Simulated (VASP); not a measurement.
# LaHfSb3 (Pm-3m) in VASP: single point with PBE

Aim: the single point of LaHfSb3 with PBE.

Program: VASP 6.6.1. These are calculated values, not measurements. Logs are shortened: lines on timing, memory, paths and dates and some standing lists are left out, and cuts for length are marked.

### Step 1. The cell of the first run

The structure is cubic, space group Pm-3m (No. 221). The conventional cell has a = 5.018 Å, b = 5.018 Å, c = 5.018 Å, α = 90.00°, β = 90.00°, γ = 90.00°. La (site symmetry m-3m) has 6 Sb at 2.51 Å within 3.3 Å. Hf (site symmetry m-3m) has 12 Sb at 3.55 Å and 8 La at 4.35 Å within 4.7 Å. Within 3.3 Å of Sb (site symmetry 4/mmm) lie 2 La at 2.51 Å.

The cell was generated, and may not be a known phase.

### Step 2. Single point, PBE

The input, INCAR:

```
PREC = Accurate
ENCUT = 500
EDIFF = 1E-6
ISMEAR = 0
SIGMA = 0.1
LREAL = False
LASPH = True
NELM = 200
ALGO = Normal
ISIF = 2
LWAVE = False
LCHARG = True
GGA = PE
LELF = True
LVHAR = True
NBANDS = 26
GGA_COMPAT = False
LMAXMIX = 6
```

The input, KPOINTS:

```
Automatic mesh
0
Gamma
  4 4 4
```

The input, POSCAR:

```
LaHfSb3
1.0
    5.0184228000      0.0000000000      0.0000000000
    0.0000000000      5.0184228000      0.0000000000
    0.0000000000      0.0000000000      5.0184228000
La Hf Sb
1 1 3
Direct
    0.5000000000      0.5000000000      0.5000000000
    0.0000000000      0.0000000000      0.0000000000
    0.0000000000      0.5000000000      0.5000000000
    0.5000000000      0.0000000000      0.5000000000
    0.5000000000      0.5000000000      0.0000000000
```

Potentials or basis: VASP PAW PBE potentials, release 64 (La, Hf_pv, Sb).

Command:

```console
cat potpaw_PBE.64/La/POTCAR potpaw_PBE.64/Hf_pv/POTCAR potpaw_PBE.64/Sb/POTCAR > POTCAR
mpirun -np 1 vasp_std > vasp.out
```

OUTCAR:

```text
PREC = Accurate
   ENCUT = 500
   EDIFF = 1E-6
   ISMEAR = 0
   LREAL = False
   LASPH = True
   NELM = 200
   ISIF = 2
   GGA = PE

 ion  position               nearest neighbor table
   1  0.500  0.500  0.500-   3 2.51   4 2.51   5 2.51   5 2.51   4 2.51   3 2.51
   2  0.000  0.000  0.000-   3 3.55   4 3.55   5 3.55   3 3.55   4 3.55   3 3.55   5 3.55   3 3.55
                             4 3.55   5 3.55   4 3.55   5 3.55
   3  0.000  0.500  0.500-   1 2.51   1 2.51   4 3.55   5 3.55   2 3.55   5 3.55   2 3.55   4 3.55
                             2 3.55   2 3.55   4 3.55   5 3.55   5 3.55   4 3.55
   4  0.500  0.000  0.500-   1 2.51   1 2.51   3 3.55   5 3.55   2 3.55   5 3.55   2 3.55   3 3.55
                             5 3.55   5 3.55   2 3.55   3 3.55   2 3.55   3 3.55
   5  0.500  0.500  0.000-   1 2.51   1 2.51   3 3.55   4 3.55   2 3.55   3 3.55   4 3.55   2 3.55
                             4 3.55   4 3.55   2 3.55   3 3.55   3 3.55   2 3.55

  LATTYP: Found a simple cubic cell.
 ALAT       =     5.0184228000

  Lattice vectors:

 A1 = (   5.0184228000,   0.0000000000,   0.0000000000)
 A2 = (   0.0000000000,   5.0184228000,   0.0000000000)
 A3 = (   0.0000000000,   0.0000000000,   5.0184228000)

Analysis of symmetry for initial positions (statically):
=====================================================================
 Subroutine PRICEL returns:
 Original cell was already a primitive cell.

 Routine SETGRP: Setting up the symmetry group for a
 simple cubic supercell.

 Subroutine GETGRP returns: Found 48 space group operations
 (whereof 48 operations were pure point group operations)
 out of a pool of 48 trial point group operations.

The static configuration has the point symmetry O_h .

Analysis of symmetry for dynamics (positions and initial velocities):
=====================================================================
 Subroutine PRICEL returns:
 Original cell was already a primitive cell.

 Routine SETGRP: Setting up the symmetry group for a
 simple cubic supercell.

 Subroutine GETGRP returns: Found 48 space group operations
 (whereof 48 operations were pure point group operations)
 out of a pool of 48 trial point group operations.

The dynamic configuration has the point symmetry O_h .

 Subroutine INISYM returns: Found 48 space group operations
 (whereof 48 operations are pure point group operations),
 and found     1 'primitive' translations

----------------------------------------------------------------------------------------

                                     Primitive cell

  volume of cell :     126.3868

  direct lattice vectors                    reciprocal lattice vectors
     5.018422800  0.000000000  0.000000000     0.199265793  0.000000000  0.000000000
     0.000000000  5.018422800  0.000000000     0.000000000  0.199265793  0.000000000
     0.000000000  0.000000000  5.018422800     0.000000000  0.000000000  0.199265793

  length of vectors
     5.018422800  5.018422800  5.018422800     0.199265793  0.199265793  0.199265793

  position of ions in fractional coordinates (direct lattice)
     0.500000000  0.500000000  0.500000000
     0.000000000  0.000000000  0.000000000
     0.000000000  0.500000000  0.500000000
     0.500000000  0.000000000  0.500000000
     0.500000000  0.500000000  0.000000000

  ion indices of the primitive-cell ions
   primitive index   ion index
                 1           1
                 2           2
                 3           3
                 4           4
                 5           5

----------------------------------------------------------------------------------------

 KPOINTS: Automatic mesh

Automatic generation of k-mesh.
 Grid dimensions read from file:
 generate k-points for:    4    4    4

 Generating k-lattice:

  Cartesian coordinates                     Fractional coordinates (reciprocal lattice)
     0.049816448  0.000000000  0.000000000     0.250000000  0.000000000  0.000000000
     0.000000000  0.049816448  0.000000000     0.000000000  0.250000000  0.000000000
     0.000000000  0.000000000  0.049816448     0.000000000  0.000000000  0.250000000

  Length of vectors
     0.049816448  0.049816448  0.049816448

  Shift w.r.t. Gamma in fractional coordinates (k-lattice)
     0.000000000  0.000000000  0.000000000

 Subroutine IBZKPT returns following result:
 ===========================================

 Found     10 irreducible k-points:

 Following reciprocal coordinates:
            Coordinates               Weight
  0.000000  0.000000  0.000000      1.000000
  0.250000  0.000000  0.000000      6.000000
  0.500000  0.000000  0.000000      3.000000
  0.250000  0.250000  0.000000     12.000000
  0.500000  0.250000  0.000000     12.000000
  0.500000  0.500000  0.000000      3.000000
  0.250000  0.250000  0.250000      8.000000
  0.500000  0.250000  0.250000     12.000000
  0.500000  0.500000  0.250000      6.000000
  0.500000  0.500000  0.500000      1.000000
   k-points           NKPTS =     10   k-points in BZ     NKDIM =     10   number of bands    NBANDS=     26
   number of dos      NEDOS =    301   number of ions     NIONS =      5
   total plane-waves  NPLWV =  64000
   dimension x,y,z NGX =    40 NGY =   40 NGZ =   40
   dimension x,y,z NGXF=    80 NGYF=   80 NGZF=   80
   ions per type =               1   1   3
   NGX,Y,Z   is equivalent  to a cutoff of  13.25, 13.25, 13.25 a.u.
   NGXF,Y,Z  is equivalent  to a cutoff of  26.50, 26.50, 26.50 a.u.
 SYSTEM =  unknown system
   PREC   = accura    normal or accurate (medium, high low for compatibility)
   ISTART =      0    job   : 0-new  1-cont  2-samecut
   ICHARG =      2    charge: 1-file 2-atom 10-const
   ISPIN  =      1    spin polarized calculation?
   LNONCOLLINEAR =      F non collinear calculations
   LSORBIT =      F    spin-orbit coupling
   LASPH  =      T    aspherical Exc in radial PAW
   ENCUT  =  500.0 eV  36.75 Ry    6.06 a.u.   9.15  9.15  9.15*2*pi/ulx,y,z
   NELM   =    200;   NELMIN=  2; NELMDL= -5     # of ELM steps
   EDIFF  = 0.1E-05   stopping-criterion for ELM
   LREAL  =      F    real-space projection
   EDIFFG = 0.1E-04   stopping-criterion for IOM
   NSW    =      0    number of steps for IOM
   IBRION =     -1    ionic relax: 0-MD 1-quasi-New 2-CG
   NFREE  =      0    steps in history (QN), initial steepest desc. (CG)
   ISIF   =      2    stress and relaxation
   ISYM   =      2    0-nonsym 1-usesym 2-fastsym
   POTIM  = 0.5000    time-step for ionic-motion
   TEBEG  =    0.0;   TEEND  =   0.0 temperature during run
   PSTRESS=    0.0 pullay stress
   NELECT =      36.0000    total number of electrons
   NUPDOWN=      -1.0000    fix difference up-down
   EMIN   =  10.00;   EMAX   =-10.00  energy-range for DOS
   EFERMI =   0.00;   METHOD = LEGACY
   ISMEAR =     0;   SIGMA  =   0.10  broadening in eV -4-tet -1-fermi 0-gaus
   EFERMI_NEDOS =   21; number of points for ismear=-14 and -15
   IALGO  =     38    algorithm
   IMIX   =      4    mixing-type and parameters
     AMIX     =   0.40;   BMIX     =  1.00
     AMIX_MAG =   1.60;   BMIX_MAG =  1.00
  volume/ion in A,a.u.               =      25.28       170.58
  Fermi-wavevector in a.u.,A,eV,Ry     =   1.077147  2.035513 15.786108  1.160246
  Thomas-Fermi vector in A             =   2.213051
   LORBIT       =      0    0 simple, 1 ext, 2 COOP (PROOUT), +10 PAW based schemes
   GGA     = PE    functional components
   LHFCALC =     F    Hartree Fock is set to
   AEXX    =    0.0000 exact exchange contribution
   IVDW    =     0    specifies the selected vdW correction
   LEPSILON=     F    determine dielectric tensor
   LRPA    =     F    only Hartree local field effects (RPA)
 non-spin polarized calculation
 Gauss-broadening in eV      SIGMA  =   0.10
  energy-cutoff  :      500.00
  volume of cell :      126.39
 maximum number of plane-waves:      3221
 NGX is ok and might be reduce to    40

 number of electron      35.9999998 magnetization

 Free energy of the ion-electron system (eV)
  ---------------------------------------------------
  ext. energy  EPLUGINS =         0.00000000
  ---------------------------------------------------
  free energy    TOTEN  =       -16.35831464 eV

  energy without entropy =      -16.33085257  energy(sigma->0) =      -16.34458360

 E-fermi :   8.7507     XC(G=0): -10.5014

 val. band max:        8.7251486618   @ k =   0.0000   0.0000   0.0000
 cond. band min:       8.8243618936   @ k =   0.5000   0.5000   0.0000
 fundamental gap:      0.0992132317
 Fermi energy:         8.7507414080

 k-point     1 :       0.0000    0.0000    0.0000
  band No.  band energies     occupation
      1     -23.7604      2.00000
      2     -23.7604      2.00000
      3     -23.7604      2.00000
      4     -23.0663      2.00000
      5      -8.1767      2.00000
      6      -8.1767      2.00000
[... 18 lines left out ...]
     25      10.4578      0.00000
     26      10.9752      0.00000

 k-point     2 :       0.2500    0.0000    0.0000
  band No.  band energies     occupation
      1     -23.7615      2.00000
      2     -23.7603      2.00000
      3     -23.7603      2.00000
      4     -23.0750      2.00000
      5      -8.3451      2.00000
      6      -8.1570      2.00000
[... 18 lines left out ...]
     25      10.9922      0.00000
     26      10.9923      0.00000

 k-point     3 :       0.5000    0.0000    0.0000
  band No.  band energies     occupation
      1     -23.7627      2.00000
      2     -23.7602      2.00000
      3     -23.7602      2.00000
      4     -23.0836      2.00000
      5      -8.4938      2.00000
      6      -8.1371      2.00000
[... 166 lines left out ...]
 k-point     9 :       0.5000    0.5000    0.2500
  band No.  band energies     occupation
      1     -23.7618      2.00000
      2     -23.7618      2.00000
      3     -23.7608      2.00000
      4     -23.1119      2.00000
      5      -8.4176      2.00000
      6      -8.4176      2.00000
[... 18 lines left out ...]
     25      11.7679      0.00000
     26      12.1430      0.00000

 k-point    10 :       0.5000    0.5000    0.5000
  band No.  band energies     occupation
      1     -23.7617      2.00000
      2     -23.7617      2.00000
      3     -23.7617      2.00000
      4     -23.1211      2.00000
      5      -8.3952      2.00000
      6      -8.3952      2.00000
[... 18 lines left out ...]
     25      11.1974      0.00000
     26      12.2318      0.00000

------------------------ aborting loop because EDIFF is reached ----------------------------------------

  FORCE on cell =-STRESS in cart. coord.  units (eV):
  Direction    XX          YY          ZZ          XY          YZ          ZX
  --------------------------------------------------------------------------------------
  -------------------------------------------------------------------------------------
  Total       29.0463086     29.0463086     29.0463086     -0.0000000      0.0000000      0.0000000
  in kB      368.2135673    368.2135673    368.2135673     -0.0000000      0.0000000      0.0000000
  external PRESSURE =     368.2135673 kB  Pullay stress =       0.0000000 kB

 VOLUME and BASIS-vectors are now :
 -----------------------------------------------------------------------------
  energy-cutoff  :      500.00
  volume of cell :      126.39
      direct lattice vectors                 reciprocal lattice vectors
     5.018422800  0.000000000  0.000000000     0.199265793  0.000000000  0.000000000
     0.000000000  5.018422800  0.000000000     0.000000000  0.199265793  0.000000000
     0.000000000  0.000000000  5.018422800     0.000000000  0.000000000  0.199265793

 POSITION                                       TOTAL-FORCE (eV/Angst)
 -----------------------------------------------------------------------------------
      2.50921      2.50921      2.50921         0.000000      0.000000      0.000000
      0.00000      0.00000      0.00000         0.000000      0.000000      0.000000
      0.00000      2.50921      2.50921         0.000000      0.000000      0.000000
      2.50921      0.00000      2.50921         0.000000      0.000000      0.000000
      2.50921      2.50921      0.00000         0.000000      0.000000      0.000000
 -----------------------------------------------------------------------------------
    total drift:                                0.000000     -0.000000     -0.000000

  FREE ENERGIE OF THE ION-ELECTRON SYSTEM (eV)
  ---------------------------------------------------
  free  energy   TOTEN  =       -16.3583146424 eV

  energy  without entropy=      -16.3308525656  energy(sigma->0) =      -16.34458360
```

Wall time 88 s (1 thread of Intel Xeon 8481C, shared host); peak memory 0.27 GiB.

What came out:

```yaml
Free_energy: -16.3583 eV
Pressure: 36.8 GPa
Band_gap_on_the_k_mesh: zero (bands 18 and 19 overlap by 1.50 eV)
```

Levels at points of the mesh, in eV from the Fermi level:
```tsv
k point	band 14	band 15	band 16	band 17	band 18	band 19	band 20	band 21	band 22	band 23
(0.00, 0.00, 0.00)	-0.78	-0.78	-0.78	-0.58	-0.58	-0.58	-0.11	-0.03	-0.03	1.71
(0.50, 0.00, 0.00)	-3.03	-2.72	-2.41	-2.41	0.19	0.44	0.94	2.07	2.07	2.24
(0.50, 0.50, 0.00)	-3.10	-3.00	-2.09	-2.09	0.07	0.37	1.38	1.39	1.78	1.78
(0.50, 0.50, 0.50)	-3.08	-3.08	-2.78	-1.93	0.92	0.92	0.92	0.94	0.94	2.45
```

Caveat: the cell stands under pressure; spin-orbit coupling is left out, which moves the levels of the heavy elements.

The gap in the log of VASP goes by the Fermi energy; the results here count the filled bands.